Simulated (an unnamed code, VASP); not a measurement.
## Rh: VASP beside the unnamed code

```
CELL_PARAMETERS angstrom
0.00000 1.91507 1.91507
1.91507 0.00000 1.91507
1.91507 1.91507 0.00000
ATOMIC_POSITIONS crystal
Rh 0.00000 0.00000 0.00000
```

Alike in both runs: functional PBE; k mesh 18 × 18 × 18; occupations gaussian, width 0.1 eV; no spin polarisation.

The unnamed code relaxed the structure, and its values are those at the end. VASP's run is a single point on that final structure, the one shown.

```csv
,VASP,unnamed code
version,VASP 6.6.1,unnamed code
potentials or method,"VASP PAW PBE potentials, release 64 (Rh_pv)","scalar-relativistic, plane waves, PAW"
plane-wave cutoff (eV),520,420
valence electrons in the cell,15,17
```

|  | VASP | unnamed code | unnamed code less VASP |
| --- | --- | --- | --- |
| gap on the k mesh at the Fermi level (eV) | none | none | - |
| pressure (GPa) | 0.0 | 0.0 | -0.04 |

A gap of «none» marks a metal or a gap that the smearing closes. VASP's potentials hold 15 valence electrons a cell and the unnamed code's 17, so a difference there can come from the potentials and not from the codes.

Run times:

- unnamed code: 5.4 s of wall time on 2 threads of an Arm Neoverse V1, started by `dft run input.yaml --threads 2 --pin off --max-ram 5120MiB --backend cpu --events-out ev --progress --plain --runs-dir out`.

Each run was timed once on a shared host, so it is rough. The unnamed code's time covers its whole relaxation, of 4 steps. The unnamed code was a development build.
